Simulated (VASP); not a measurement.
Input of a VASP 6.6.1 run:

INCAR

```
PREC     = Accurate       # precision mode
ENCUT    = 600            # plane-wave cutoff, eV
EDIFF    = 1E-6           # SCF threshold, eV
ISMEAR   = 0              # smearing method
SIGMA    = 0.01           # smearing width, eV
LREAL    = F              # projectors in reciprocal space
LASPH    = T              # aspherical terms in the spheres
NELM     = 120            # most SCF steps
ALGO     = Normal         # electronic algorithm
ISIF     = 2              # what is computed and relaxed
LWAVE    = F              # write WAVECAR
LCHARG   = F              # write CHGCAR
GGA      = PS             # functional
NBANDS   = 11             # bands
GGA_COMPAT= F
```

File KPOINTS:

```
regular mesh
0
Gamma
  10 10 10
```

POSCAR

```
MgO
1.0
    0.0000000000      2.1210538485      2.1210538485
    2.1210538485      0.0000000000      2.1210538485
    2.1210538485      2.1210538485      0.0000000000
Mg O
1 1
Direct
    0.0000000000      0.0000000000      0.0000000000
    0.5000000000      0.5000000000      0.5000000000
```

Potentials or basis: VASP PAW PBE potentials, release 64 (Mg, O).

Launch:

```console
$ cat potpaw_PBE.64/Mg/POTCAR potpaw_PBE.64/O/POTCAR > POTCAR
$ mpirun -np 1 vasp_std > vasp.out
```

Problem. Predict the pressure.

Solution. -3.7 GPa.

Problem. Estimate the band gap on the k mesh.

Solution. 4.43 eV.

Caveat: the cell stands under tension; the PAW data sets were made with another functional, which shifts forces and pressure a little.

Run time: the PBEsol single point behind this (2 atoms in its input) took 5.7 s of wall time on one MPI rank of Intel Xeon 8481C. The host was shared, so the time is rough.
